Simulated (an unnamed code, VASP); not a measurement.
# CsBr: VASP beside the unnamed code

File INCAR:

```
SYSTEM = CsBr
ALGO = Normal
EDIFF = 1E-6
ENCUT = 500
GGA = PS
GGA_COMPAT = .False.
ISIF = 2
ISMEAR = 0
LASPH = .True.
LCHARG = .True.
LELF = .True.
LREAL = .False.
LVHAR = .True.
LWAVE = .False.
NBANDS = 15
NELM = 120
PREC = Accurate
SIGMA = 0.05
```

The input KPOINTS:

```
k-points
0
Gamma
  6 6 6
  0 0 0
```

File POSCAR:

```
CsBr
1.0
    4.1693974829      0.0000000000      0.0000000000
    0.0000000000      4.1693974829      0.0000000000
    0.0000000000      0.0000000000      4.1693974829
Cs Br
1 1
Direct
    0.0000000000      0.0000000000      0.0000000000
    0.5000000000      0.5000000000      0.5000000000
```

Input for the unnamed code:

```yaml
crystal:
  lattice:
    - [4.1693974829, 0.0, 0.0]
    - [0.0, 4.1693974829, 0.0]
    - [0.0, 0.0, 4.1693974829]
  atoms:
    - { symbol: Cs, position: [0.0, 0.0, 0.0] }
    - { symbol: Br, position: [0.5, 0.5, 0.5] }
basis:
  ecutwfc: 420
kpoints:
  mp_grid: { grid: [6, 6, 6] }
hamiltonian:
  xc: pbesol
scf:
  occupations: { method: gaussian, width: 0.05 }
output:
  forces: true
  stress: true
  eigenvalues: true
```

Change from the starting cell: mode 4 frozen in at +0.000 Å, equal normal strain along x, y and z -0.0167.

Alike in both runs: task single point; functional PBEsol; k mesh 6 × 6 × 6; occupations gaussian, width 0.05 eV; no spin polarisation.

|  | VASP | unnamed code |
| --- | --- | --- |
| version | VASP 6.6.1 | unnamed code |
| potentials or method | VASP PAW PBE potentials, release 64 (Cs_sv, Br), cutoff 500 eV | scalar-relativistic, plane waves, PAW |
| valence electrons in the cell | 16 | 16 |

|  | VASP | unnamed code | unnamed code less VASP |
| --- | --- | --- | --- |
| gap on the k mesh at the Fermi level (eV) | 4.64 | 4.65 | +0.012 |
| least direct gap on the mesh (eV) | 4.64 | 4.65 | +0.012 |
| pressure (GPa) | 1.0 | 0.9 | -0.08 |

VASP's potentials were made for PBE, not for PBEsol.

Neither program's run includes spin-orbit coupling.

Run times:

- unnamed code: 1.3 s of wall time on 1 thread of an Arm Neoverse V2, started by `dft run input.yaml --threads 1 --pin off --max-ram 2048MiB --backend cpu --events-out ev --progress --plain --runs-dir out`.

Each time is that of a single run on a shared host, so it is rough. A time includes anything else that the run computed. The unnamed code was a development build. These times show the scale of the cost.
